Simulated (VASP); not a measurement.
# Ga (Pm-3m) in VASP: relaxation of cell and atoms with PBEsol

Aim: the relaxation of cell and atoms of Ga with PBEsol.

Program: VASP 6.6.1. These are calculated values, not measurements. Logs are shortened: lines on timing, memory, paths and dates and some standing lists are left out, and cuts for length are marked.

## 1. The cell of the first run

The structure is cubic, space group Pm-3m (No. 221). The conventional cell has a = 2.657 Å, b = 2.657 Å, c = 2.657 Å, α = 90.00°, β = 90.00°, γ = 90.00°. Ga (site symmetry m-3m) has 6 Ga at 2.66 Å within 3.5 Å.

This isn't the form of Ga at room conditions, which is orthorhombic.

## 2. Relaxation of cell and atoms, PBEsol

Contents of INCAR:

```
  ALGO = Normal
  EDIFF = 1E-7
  EDIFFG = -0.03
  ENCUT = 500
  GGA = PS
  GGA_COMPAT = False
  IBRION = 2
  ISIF = 3
  ISMEAR = -1
  LASPH = True
  LCHARG = False
  LREAL = False
  LWAVE = False
  NELM = 120
  NELMIN = 4
  NSW = 60
  PREC = Accurate
  SIGMA = 0.05
```

Contents of KPOINTS:

```
k-points
0
Gamma
  8 8 8
```

Contents of POSCAR:

```
Ga
1.0
    2.6573836691      0.0000000000      0.0000000000
    0.0000000000      2.6573836691      0.0000000000
    0.0000000000      0.0000000000      2.6573836691
Ga
1
Direct
    0.0000000000      0.0000000000      0.0000000000
```

Potentials or basis: VASP PAW PBE potentials, release 64 (Ga_d).

Launch:

```bash
$ cat potpaw_PBE.64/Ga_d/POTCAR > POTCAR
$ mpirun -np 1 vasp_std > vasp.out
```

OUTCAR:

```text
EDIFF = 1E-7
   EDIFFG = -0.03
   ENCUT = 500
   GGA = PS
   IBRION = 2
   ISIF = 3
   ISMEAR = -1
   LASPH = True
   LREAL = False
   NELM = 120
   NELMIN = 4
   NSW = 60
   PREC = Accurate

 ion  position               nearest neighbor table
   1  0.000  0.000  0.000-

  LATTYP: Found a simple cubic cell.
 ALAT       =     2.6573836691

  Lattice vectors:

 A1 = (   2.6573836691,   0.0000000000,   0.0000000000)
 A2 = (   0.0000000000,   2.6573836691,   0.0000000000)
 A3 = (   0.0000000000,   0.0000000000,   2.6573836691)

Analysis of symmetry for initial positions (statically):
=====================================================================
 Subroutine PRICEL returns:
 Original cell was already a primitive cell.

 Routine SETGRP: Setting up the symmetry group for a
 simple cubic supercell.

 Subroutine GETGRP returns: Found 48 space group operations
 (whereof 48 operations were pure point group operations)
 out of a pool of 48 trial point group operations.

The static configuration has the point symmetry O_h .

Analysis of symmetry for dynamics (positions and initial velocities):
=====================================================================
 Subroutine PRICEL returns:
 Original cell was already a primitive cell.

 Routine SETGRP: Setting up the symmetry group for a
 simple cubic supercell.

 Subroutine GETGRP returns: Found 48 space group operations
 (whereof 48 operations were pure point group operations)
 out of a pool of 48 trial point group operations.

The dynamic configuration has the point symmetry O_h .

 Subroutine INISYM returns: Found 48 space group operations
 (whereof 48 operations are pure point group operations),
 and found     1 'primitive' translations

----------------------------------------------------------------------------------------

                                     Primitive cell

  volume of cell :      18.7656

  direct lattice vectors                    reciprocal lattice vectors
     2.657383669  0.000000000  0.000000000     0.376309982  0.000000000  0.000000000
     0.000000000  2.657383669  0.000000000     0.000000000  0.376309982  0.000000000
[... 142 lines left out ...]
  external PRESSURE =       3.9870330 kB  Pullay stress =       0.0000000 kB

 VOLUME and BASIS-vectors are now :
 -----------------------------------------------------------------------------
  energy-cutoff  :      500.00
  volume of cell :       18.77
      direct lattice vectors                 reciprocal lattice vectors
     2.657383669  0.000000000  0.000000000     0.376309982  0.000000000  0.000000000
     0.000000000  2.657383669  0.000000000     0.000000000  0.376309982  0.000000000
     0.000000000  0.000000000  2.657383669     0.000000000  0.000000000  0.376309982

 POSITION                                       TOTAL-FORCE (eV/Angst)
 -----------------------------------------------------------------------------------
      0.00000      0.00000      0.00000         0.000000      0.000000      0.000000
 -----------------------------------------------------------------------------------
    total drift:                               -0.000000      0.000000      0.000000

  FREE ENERGIE OF THE ION-ELECTRON SYSTEM (eV)
  ---------------------------------------------------
  free  energy   TOTEN  =        -3.2777723825 eV

  energy  without entropy=       -3.2718251215  energy(sigma->0) =       -3.27479875

--------------------------------------- Ionic step        2  -------------------------------------------

 number of electron      12.9999994 magnetization

 Free energy of the ion-electron system (eV)
  ---------------------------------------------------
  ext. energy  EPLUGINS =         0.00000000
  ---------------------------------------------------
  free energy    TOTEN  =        -3.27799302 eV

  energy without entropy =       -3.27176438  energy(sigma->0) =       -3.27487870

 E-fermi :   4.7863     XC(G=0): -11.0737

 val. band max:        4.7469317447   @ k =   0.5000   0.3750   0.2500
 cond. band min:       4.8451608925   @ k =   0.5000   0.5000   0.2500
 fundamental gap:      0.0982291477
 Fermi energy:         4.7863207060

 k-point     1 :       0.0000    0.0000    0.0000
  band No.  band energies     occupation
      1     -10.0178      2.00000
      2     -10.0178      2.00000
      3      -9.4211      2.00000
      4      -9.4211      2.00000
      5      -9.4211      2.00000
      6      -5.8678      2.00000
      7      14.4639      0.00000
      8      14.4639      0.00000
      9      14.4639      0.00000
     10      17.3966      0.00000
[... 287 lines left out ...]
 k-point    24 :       0.5000    0.3750    0.1250
  band No.  band energies     occupation
      1      -9.8306      2.00000
      2      -9.7392      2.00000
      3      -9.6042      2.00000
      4      -9.5758      2.00000
      5      -9.3308      2.00000
      6       1.9750      2.00000
      7       3.7825      2.00000
      8       7.4090      0.00000
      9      11.1338      0.00000
     10      18.1251      0.00000

 [... further k-points ...]

------------------------ aborting loop because EDIFF is reached ----------------------------------------

  FORCE on cell =-STRESS in cart. coord.  units (eV):
  Direction    XX          YY          ZZ          XY          YZ          ZX
  --------------------------------------------------------------------------------------
  -------------------------------------------------------------------------------------
  Total        0.0171026      0.0171026      0.0171026     -0.0000000     -0.0000000     -0.0000000
  in kB        1.4503711      1.4503711      1.4503711     -0.0000000     -0.0000000     -0.0000000
  external PRESSURE =       1.4503711 kB  Pullay stress =       0.0000000 kB

 VOLUME and BASIS-vectors are now :
 -----------------------------------------------------------------------------
  energy-cutoff  :      500.00
  volume of cell :       18.89
      direct lattice vectors                 reciprocal lattice vectors
     2.663370369  0.000000000 -0.000000000     0.375464116  0.000000000 -0.000000000
    -0.000000000  2.663370369 -0.000000000    -0.000000000  0.375464116 -0.000000000
     0.000000000  0.000000000  2.663370369     0.000000000  0.000000000  0.375464116

 POSITION                                       TOTAL-FORCE (eV/Angst)
 -----------------------------------------------------------------------------------
      0.00000      0.00000      0.00000         0.000000      0.000000      0.000000
 -----------------------------------------------------------------------------------
    total drift:                                0.000000      0.000000      0.000000

  FREE ENERGIE OF THE ION-ELECTRON SYSTEM (eV)
  ---------------------------------------------------
  free  energy   TOTEN  =        -3.2779930180 eV

  energy  without entropy=       -3.2717643752  energy(sigma->0) =       -3.27487870

 reached required accuracy - stopping structural energy minimisation
```

OSZICAR:

```text
N       E                     dE             d eps       ncg     rms          rms(c)
DAV:   1     0.335348979302E+02    0.33535E+02   -0.69733E+03   716   0.217E+03
DAV:   2    -0.220028409537E+01   -0.35735E+02   -0.34994E+02   732   0.230E+02
DAV:   3    -0.331131505187E+01   -0.11110E+01   -0.11086E+01   826   0.407E+01
DAV:   4    -0.332039305463E+01   -0.90780E-02   -0.90764E-02   834   0.379E+00
DAV:   5    -0.332051397095E+01   -0.12092E-03   -0.12091E-03   814   0.375E-01    0.108E+00
DAV:   6    -0.328402477353E+01    0.36489E-01   -0.89425E-02   806   0.648E+00    0.487E-01
DAV:   7    -0.327854082857E+01    0.54839E-02   -0.10764E-02   838   0.191E+00    0.152E-01
DAV:   8    -0.327776940984E+01    0.77142E-03   -0.90761E-04   928   0.572E-01    0.119E-02
DAV:   9    -0.327777242860E+01   -0.30188E-05   -0.73674E-06   898   0.416E-02    0.398E-03
DAV:  10    -0.327777238249E+01    0.46114E-07   -0.43824E-07   804   0.111E-02
   1 F= -.32777724E+01 E0= -.32747988E+01  d E =-.327777E+01
       N       E                     dE             d eps       ncg     rms          rms(c)
DAV:   1    -0.328483607993E+01   -0.70637E-02   -0.89070E-02   744   0.633E+00    0.472E-01
DAV:   2    -0.327937035062E+01    0.54657E-02   -0.10385E-02   762   0.221E+00    0.210E-01
DAV:   3    -0.327815804592E+01    0.12123E-02   -0.13337E-03   756   0.746E-01    0.507E-02
DAV:   4    -0.327799271987E+01    0.16533E-03   -0.13243E-04  1018   0.232E-01    0.156E-03
DAV:   5    -0.327799294357E+01   -0.22370E-06   -0.55926E-07   794   0.109E-02    0.735E-04
DAV:   6    -0.327799301797E+01   -0.74398E-07   -0.13897E-07   474   0.768E-03
   2 F= -.32779930E+01 E0= -.32748787E+01  d E =-.220635E-03
```

CONTCAR:

```text
Ga
   1.00000000000000
     2.6633703690174517    0.0000000000000000   -0.0000000000000000
    -0.0000000000000000    2.6633703690174517   -0.0000000000000000
     0.0000000000000000    0.0000000000000000    2.6633703690174517
  Ga
     1
Direct
     0.0000000000000000    0.0000000000000000    0.0000000000000000

  0.00000000E+00  0.00000000E+00  0.00000000E+00
```

Run time: 8.9 s. Hardware: 1 thread of Intel Xeon 8481C, shared host; peak memory 0.12 GiB.

What came out:

| Item | Value |
| --- | --- |
| Free energy | -3.2780 eV |
| Relaxed volume | 18.89 Å³/atom |
| Relaxed cell | a = 2.663 Å, b = 2.663 Å, c = 2.663 Å, α = 90.00°, β = 90.00°, γ = 90.00° |
| Space group after relaxing (to 0.1 Å) | Pm-3m (No. 221) |
| Energy gained by relaxing | 0.2 meV/atom |
| Ionic steps | 2 |
| Pressure after relaxing | 0.1 GPa |
| Band gap on the k mesh | zero (an odd number of electrons rules out a gap without spin polarisation) |

Step by step:
| step | energy change (eV) | largest force (eV/Å) | pressure (GPa) | volume (Å³) |
| --- | --- | --- | --- | --- |
| 1 | 0.0000 | 0.0000 | 0.40 | 18.77 |
| 2 | -0.0002 | 0.0000 | 0.15 | 18.89 |

Final structure:
```cif
data_structure
_symmetry_space_group_name_H-M 'P 1'
_symmetry_Int_Tables_number 1
_cell_length_a 2.6634
_cell_length_b 2.6634
_cell_length_c 2.6634
_cell_angle_alpha 90.000
_cell_angle_beta 90.000
_cell_angle_gamma 90.000
_cell_volume 18.89
loop_
_atom_site_label
_atom_site_type_symbol
_atom_site_fract_x
_atom_site_fract_y
_atom_site_fract_z
_atom_site_occupancy
Ga1 Ga 0.00000 0.00000 0.00000 1
```

Levels at points of the mesh, in eV from the Fermi level:
```csv
k point,band 3,band 4,band 5,band 6,band 7,band 8,band 9,band 10
"(0.00, 0.00, 0.00)",-14.21,-14.21,-14.21,-10.65,9.68,9.68,9.68,12.61
"(0.50, 0.00, 0.00)",-14.37,-14.37,-14.19,-5.97,-4.07,13.37,13.37,16.53
"(0.50, 0.50, 0.00)",-14.35,-14.35,-14.05,-1.08,-0.42,-0.42,4.53,17.19
"(0.50, 0.50, 0.50)",-14.60,-14.04,-14.04,3.08,3.08,3.08,4.82,8.70
```

Caveat: the PAW data sets were made with another functional, which shifts forces and pressure a little.

The gap in the log of VASP goes by the Fermi energy; the results here count the filled bands.